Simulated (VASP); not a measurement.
# RaSi2 (P6/mmm) in VASP: notebook

RaSi2 is run at these levels: PBE; tasks: single point.

Everything below comes from runs of VASP 6.6.1. Logs are shortened: lines on timing, memory, paths and dates and some standing lists are left out, and cuts for length are marked.

## Step 1: The cell of the first run

Symmetry: P6/mmm, No. 191, hexagonal system. The conventional cell has a = 4.845 Å, b = 4.845 Å, c = 5.246 Å, α = 90.00°, β = 90.00°, γ = 120.00°. Ra (site symmetry 6/mmm) has 12 Si at 3.83 Å and 6 Ra at 4.84 Å within 5.0 Å. Si (site symmetry -6m2) has 3 Si at 2.80 Å and 6 Ra at 3.83 Å within 3.9 Å.

## Step 2: Single point, PBE

INCAR reads:

```
SYSTEM = RaSi2
  PREC = Accurate
  ENCUT = 500
  EDIFF = 1E-6
  ISMEAR = 0
  SIGMA = 0.05
  LREAL = .FALSE.
  LASPH = .TRUE.
  NELM = 120
  ALGO = Normal
  ISIF = 2
  LWAVE = .FALSE.
  LCHARG = .FALSE.
  GGA = PE
  NBANDS = 16
  GGA_COMPAT = .FALSE.
```

KPOINTS reads:

```
Automatic mesh
0
G
  4 4 4
  0 0 0
```

POSCAR reads:

```
RaSi2
1.0
    4.8446651978      0.0000000000      0.0000000000
   -2.4223325989      4.1956031341      0.0000000000
    0.0000000000      0.0000000000      5.2456196852
Ra Si
1 2
Direct
    0.0000000000      0.0000000000      0.0000000000
    0.3333333333      0.6666666667      0.5000000000
    0.6666666667      0.3333333333      0.5000000000
```

Potentials or basis: VASP PAW PBE potentials, release 64 (Ra_sv, Si).

Started as:

```console
> cat potpaw_PBE.64/Ra_sv/POTCAR potpaw_PBE.64/Si/POTCAR > POTCAR
> mpirun -np 1 vasp_std > vasp.out
```

OUTCAR:

```text
SYSTEM = RaSi2
   PREC = Accurate
   ENCUT = 500
   EDIFF = 1E-6
   ISMEAR = 0
   LREAL = .FALSE.
   LASPH = .TRUE.
   NELM = 120
   ISIF = 2
   GGA = PE

 ion  position               nearest neighbor table
   1  0.000  0.000  0.000-
   2  0.333  0.667  0.500-   3 2.80   3 2.80   3 2.80
   3  0.667  0.333  0.500-   2 2.80   2 2.80   2 2.80

  LATTYP: Found a hexagonal cell.
 ALAT       =     4.8446651978
 C/A-ratio  =     1.0827620632

  Lattice vectors:

 A1 = (   4.8446651978,   0.0000000000,   0.0000000000)
 A2 = (  -2.4223325989,   4.1956031341,   0.0000000000)
 A3 = (   0.0000000000,   0.0000000000,   5.2456196852)

Analysis of symmetry for initial positions (statically):
=====================================================================
 Subroutine PRICEL returns:
 Original cell was already a primitive cell.

 Routine SETGRP: Setting up the symmetry group for a
 hexagonal supercell.

 Subroutine GETGRP returns: Found 24 space group operations
 (whereof 24 operations were pure point group operations)
 out of a pool of 24 trial point group operations.

The static configuration has the point symmetry D_6h.

Analysis of symmetry for dynamics (positions and initial velocities):
=====================================================================
 Subroutine PRICEL returns:
 Original cell was already a primitive cell.

 Routine SETGRP: Setting up the symmetry group for a
 hexagonal supercell.

 Subroutine GETGRP returns: Found 24 space group operations
 (whereof 24 operations were pure point group operations)
 out of a pool of 24 trial point group operations.

The dynamic configuration has the point symmetry D_6h.

 Subroutine INISYM returns: Found 24 space group operations
 (whereof 24 operations are pure point group operations),
 and found     1 'primitive' translations

----------------------------------------------------------------------------------------

                                     Primitive cell

  volume of cell :     106.6240

  direct lattice vectors                    reciprocal lattice vectors
     4.844665198  0.000000000  0.000000000     0.206412612  0.119172377  0.000000000
    -2.422332599  4.195603134  0.000000000     0.000000000  0.238344755  0.000000000
     0.000000000  0.000000000  5.245619685     0.000000000  0.000000000  0.190635246

  length of vectors
     4.844665198  4.844665198  5.245619685     0.238344755  0.238344755  0.190635246

  position of ions in fractional coordinates (direct lattice)
     0.000000000  0.000000000  0.000000000
     0.333333333  0.666666667  0.500000000
     0.666666667  0.333333333  0.500000000

  ion indices of the primitive-cell ions
   primitive index   ion index
                 1           1
                 2           2
                 3           3

----------------------------------------------------------------------------------------

 KPOINTS: Automatic mesh

Automatic generation of k-mesh.
 Grid dimensions read from file:
 generate k-points for:    4    4    4

 Generating k-lattice:

  Cartesian coordinates                     Fractional coordinates (reciprocal lattice)
     0.051603153  0.029793094  0.000000000     0.250000000  0.000000000  0.000000000
     0.000000000  0.059586189  0.000000000     0.000000000  0.250000000  0.000000000
     0.000000000  0.000000000  0.047658812     0.000000000  0.000000000  0.250000000

  Length of vectors
     0.059586189  0.059586189  0.047658812

  Shift w.r.t. Gamma in fractional coordinates (k-lattice)
     0.000000000  0.000000000  0.000000000

 Subroutine IBZKPT returns following result:
 ===========================================

 Found     12 irreducible k-points:

 Following reciprocal coordinates:
            Coordinates               Weight
  0.000000  0.000000  0.000000      1.000000
  0.250000 -0.000000  0.000000      6.000000
  0.500000 -0.000000  0.000000      3.000000
  0.250000  0.250000  0.000000      6.000000
  0.000000  0.000000  0.250000      2.000000
  0.250000 -0.000000  0.250000     12.000000
  0.500000 -0.000000  0.250000      6.000000
  0.250000  0.250000  0.250000     12.000000
  0.000000  0.000000  0.500000      1.000000
  0.250000 -0.000000  0.500000      6.000000
  0.500000 -0.000000  0.500000      3.000000
  0.250000  0.250000  0.500000      6.000000
   k-points           NKPTS =     12   k-points in BZ     NKDIM =     12   number of bands    NBANDS=     16
   number of dos      NEDOS =    301   number of ions     NIONS =      3
   total plane-waves  NPLWV =  51840
   dimension x,y,z NGX =    36 NGY =   36 NGZ =   40
   dimension x,y,z NGXF=    72 NGYF=   72 NGZF=   80
   ions per type =               1   2
   NGX,Y,Z   is equivalent  to a cutoff of  12.35, 12.35, 12.68 a.u.
   NGXF,Y,Z  is equivalent  to a cutoff of  24.71, 24.71, 25.35 a.u.
 SYSTEM =  RaSi2
   PREC   = accura    normal or accurate (medium, high low for compatibility)
   ISTART =      0    job   : 0-new  1-cont  2-samecut
   ICHARG =      2    charge: 1-file 2-atom 10-const
   ISPIN  =      1    spin polarized calculation?
   LNONCOLLINEAR =      F non collinear calculations
   LSORBIT =      F    spin-orbit coupling
   LASPH  =      T    aspherical Exc in radial PAW
   ENCUT  =  500.0 eV  36.75 Ry    6.06 a.u.   8.83  8.83  9.56*2*pi/ulx,y,z
   NELM   =    120;   NELMIN=  2; NELMDL= -5     # of ELM steps
   EDIFF  = 0.1E-05   stopping-criterion for ELM
   LREAL  =      F    real-space projection
   EDIFFG = 0.1E-04   stopping-criterion for IOM
   NSW    =      0    number of steps for IOM
   IBRION =     -1    ionic relax: 0-MD 1-quasi-New 2-CG
   NFREE  =      0    steps in history (QN), initial steepest desc. (CG)
   ISIF   =      2    stress and relaxation
   ISYM   =      2    0-nonsym 1-usesym 2-fastsym
   POTIM  = 0.5000    time-step for ionic-motion
   TEBEG  =    0.0;   TEEND  =   0.0 temperature during run
   PSTRESS=    0.0 pullay stress
   NELECT =      18.0000    total number of electrons
   NUPDOWN=      -1.0000    fix difference up-down
   EMIN   =  10.00;   EMAX   =-10.00  energy-range for DOS
[... 5 lines left out ...]
     AMIX     =   0.40;   BMIX     =  1.00
     AMIX_MAG =   1.60;   BMIX_MAG =  1.00
  volume/ion in A,a.u.               =      35.54       239.84
  Fermi-wavevector in a.u.,A,eV,Ry     =   0.904789  1.709803 11.138318  0.818643
  Thomas-Fermi vector in A             =   2.028278
   LORBIT       =      0    0 simple, 1 ext, 2 COOP (PROOUT), +10 PAW based schemes
   GGA     = PE    functional components
   LHFCALC =     F    Hartree Fock is set to
   AEXX    =    0.0000 exact exchange contribution
   IVDW    =     0    specifies the selected vdW correction
   LEPSILON=     F    determine dielectric tensor
   LRPA    =     F    only Hartree local field effects (RPA)
 non-spin polarized calculation
 Gauss-broadening in eV      SIGMA  =   0.05
  energy-cutoff  :      500.00
  volume of cell :      106.62
 maximum number of plane-waves:      2744
 NGX is ok and might be reduce to    36
   NGX = 17   NGY = 17   NGZ = 19

 number of electron      17.9999998 magnetization

 Free energy of the ion-electron system (eV)
  ---------------------------------------------------
  ext. energy  EPLUGINS =         0.00000000
  ---------------------------------------------------
  free energy    TOTEN  =       -12.14320920 eV

  energy without entropy =      -12.14320795  energy(sigma->0) =      -12.14320858

 E-fermi :   3.3885     XC(G=0):  -8.4931

 val. band max:        3.2384193423   @ k =   0.2500   0.2500   0.2500
 cond. band min:       3.5270997589   @ k =   0.5000  -0.0000   0.5000
 fundamental gap:      0.2886804166
 Fermi energy:         3.3884580985

 k-point     1 :       0.0000    0.0000    0.0000
  band No.  band energies     occupation
      1     -26.4397      2.00000
      2      -8.1626      2.00000
      3      -8.0670      2.00000
      4      -8.0670      2.00000
      5      -5.3676      2.00000
      6       0.4910      2.00000
[... 8 lines left out ...]
     15       7.6117      0.00000
     16       7.6119      0.00000

 k-point     2 :       0.2500   -0.0000    0.0000
  band No.  band energies     occupation
      1     -26.4354      2.00000
      2      -8.2675      2.00000
      3      -8.1304      2.00000
      4      -8.1050      2.00000
      5      -4.8229      2.00000
      6      -1.3548      2.00000
[... 8 lines left out ...]
     15       7.0893      0.00000
     16       8.4848      0.00000

 k-point     3 :       0.5000   -0.0000    0.0000
  band No.  band energies     occupation
      1     -26.4310      2.00000
      2      -8.4396      2.00000
      3      -8.1423      2.00000
      4      -8.0977      2.00000
      5      -3.8187      2.00000
      6      -2.9166      2.00000
[... 8 lines left out ...]
     15       8.1923      0.00000
     16       8.4996      0.00000

 k-point     4 :       0.2500    0.2500    0.0000
  band No.  band energies     occupation
      1     -26.4310      2.00000
      2      -8.3701      2.00000
      3      -8.2187      2.00000
      4      -8.0978      2.00000
      5      -3.9563      2.00000
      6      -2.5938      2.00000
[... 8 lines left out ...]
     15       8.2944      0.00000
     16       8.5713      0.00000
[... 96 lines left out ...]
 k-point    10 :       0.2500   -0.0000    0.5000
  band No.  band energies     occupation
      1     -26.4339      2.00000
      2      -8.3438      2.00000
      3      -8.2138      2.00000
      4      -8.0893      2.00000
      5      -4.5227      2.00000
      6      -1.2473      2.00000
[... 8 lines left out ...]
     15       8.4336      0.00000
     16       8.9154      0.00000

 k-point    11 :       0.5000   -0.0000    0.5000
  band No.  band energies     occupation
      1     -26.4296      2.00000
      2      -8.3624      2.00000
      3      -8.2389      2.00000
      4      -8.1238      2.00000
      5      -4.1194      2.00000
      6      -2.5668      2.00000
[... 8 lines left out ...]
     15       8.4752      0.00000
     16       8.6584      0.00000

 k-point    12 :       0.2500    0.2500    0.5000
  band No.  band energies     occupation
      1     -26.4296      2.00000
      2      -8.3051      2.00000
      3      -8.2410      2.00000
      4      -8.1857      2.00000
      5      -4.0540      2.00000
      6      -2.6754      2.00000
[... 8 lines left out ...]
     15       8.6741      0.00000
     16       8.8465      0.00000

------------------------ aborting loop because EDIFF is reached ----------------------------------------

  FORCE on cell =-STRESS in cart. coord.  units (eV):
  Direction    XX          YY          ZZ          XY          YZ          ZX
  --------------------------------------------------------------------------------------
  -------------------------------------------------------------------------------------
  Total       -5.1019305     -5.1019305     -2.5816205      0.0000000      0.0000000     -0.0000000
  in kB      -76.6637665    -76.6637665    -38.7925223      0.0000000      0.0000000     -0.0000000
  external PRESSURE =     -64.0400184 kB  Pullay stress =       0.0000000 kB

 VOLUME and BASIS-vectors are now :
 -----------------------------------------------------------------------------
  energy-cutoff  :      500.00
  volume of cell :      106.62
      direct lattice vectors                 reciprocal lattice vectors
     4.844665198  0.000000000  0.000000000     0.206412612  0.119172377  0.000000000
    -2.422332599  4.195603134  0.000000000     0.000000000  0.238344755  0.000000000
     0.000000000  0.000000000  5.245619685     0.000000000  0.000000000  0.190635246

 POSITION                                       TOTAL-FORCE (eV/Angst)
 -----------------------------------------------------------------------------------
      0.00000      0.00000      0.00000         0.000000      0.000000      0.000000
     -0.00000      2.79707      2.62281         0.000000      0.000000      0.000000
      2.42233      1.39853      2.62281        -0.000000     -0.000000      0.000000
 -----------------------------------------------------------------------------------
    total drift:                                0.000000     -0.000000     -0.000000

  FREE ENERGIE OF THE ION-ELECTRON SYSTEM (eV)
  ---------------------------------------------------
  free  energy   TOTEN  =       -12.1432092042 eV

  energy  without entropy=      -12.1432079478  energy(sigma->0) =      -12.14320858
```

Run time: 44 s. Hardware: 1 thread of Intel Xeon 8259CL, shared host; peak memory 0.23 GiB.

Results:

* Free energy: -12.1432 eV
* Pressure: -6.4 GPa
* Band gap on the k mesh: zero (bands 9 and 10 overlap by 0.66 eV)

Levels at points of the mesh, in eV from the Fermi level:
| k point | band 6 | band 7 | band 8 | band 9 | band 10 | band 11 | band 12 | band 13 |
| --- | --- | --- | --- | --- | --- | --- | --- | --- |
| (0.00, 0.00, 0.00) | -2.90 | -1.44 | -1.44 | -1.05 | 0.36 | 1.91 | 1.91 | 3.10 |
| (0.50, 0.00, 0.00) | -6.31 | -1.93 | -1.09 | -0.85 | 0.80 | 2.11 | 3.30 | 3.61 |
| (0.00, 0.00, 0.50) | -3.02 | -2.77 | -1.23 | -1.23 | 1.00 | 1.00 | 2.08 | 2.64 |
| (0.50, 0.00, 0.50) | -5.96 | -2.26 | -1.04 | -0.71 | 0.14 | 4.05 | 4.50 | 5.05 |

Caveat: the k points lie up to 0.37 Å⁻¹ apart, too coarse for converged energies and pressures of a metal; spin-orbit coupling is left out, which moves the levels of the heavy elements.

## Step 3: Single point, PBE

INCAR reads:

```
SYSTEM = RaSi2
ALGO = Normal ; EDIFF = 1E-6
ENCUT = 500 ; GGA = PE
GGA_COMPAT = .False. ; ISIF = 2
ISMEAR = 0 ; LASPH = .True.
LCHARG = .True. ; LELF = .True.
LREAL = .False. ; LVHAR = .True.
LWAVE = .False. ; NBANDS = 16
NELM = 120 ; PREC = Accurate
SIGMA = 0.05
```

KPOINTS reads:

```
k-points
0
Gamma
  4 4 4
  0 0 0
```

POSCAR reads:

```
RaSi2
1.0
    4.7011638298      0.0000000000      0.0000000000
   -2.3505819149      4.0713273039      0.0000000000
    0.0000000000      0.0000000000      5.5707486948
Ra Si
1 2
Direct
    0.0000000000      0.0000000000      0.0000000000
    0.3333333333      0.6666666667      0.5000000000
    0.6666666667      0.3333333333      0.5000000000
```

Potentials or basis: VASP PAW PBE potentials, release 64 (Ra_sv, Si).

Started as:

```console
> cat potpaw_PBE.64/Ra_sv/POTCAR potpaw_PBE.64/Si/POTCAR > POTCAR
> mpirun -np 1 vasp_std > vasp.out
```

It took 48 s on 1 thread of Intel Xeon 8259CL, shared host; peak memory 0.23 GiB.

The run converged. Its results:

```yaml
Free_energy: -12.2171 eV
Pressure: -6.5 GPa
Band_gap_on_the_k_mesh: zero (bands 9 and 10 overlap by 0.42 eV)
```

Levels at points of the mesh, in eV from the Fermi level:
```tsv
k point	band 6	band 7	band 8	band 9	band 10	band 11	band 12	band 13
(0.00, 0.00, 0.00)	-2.45	-1.45	-1.42	-1.42	-0.23	2.02	2.02	3.25
(0.50, 0.00, 0.00)	-6.38	-2.06	-1.42	-0.69	0.60	1.51	3.13	3.43
(0.00, 0.00, 0.50)	-3.25	-2.36	-1.28	-1.28	1.26	1.26	2.35	2.36
(0.50, 0.00, 0.50)	-6.09	-2.31	-1.13	-0.84	0.13	3.41	3.87	4.97
```

Caveat: the k points lie up to 0.39 Å⁻¹ apart; spin-orbit coupling is left out, which moves the levels of the heavy elements.

The gap in the log of VASP goes by the Fermi energy; the results here count the filled bands.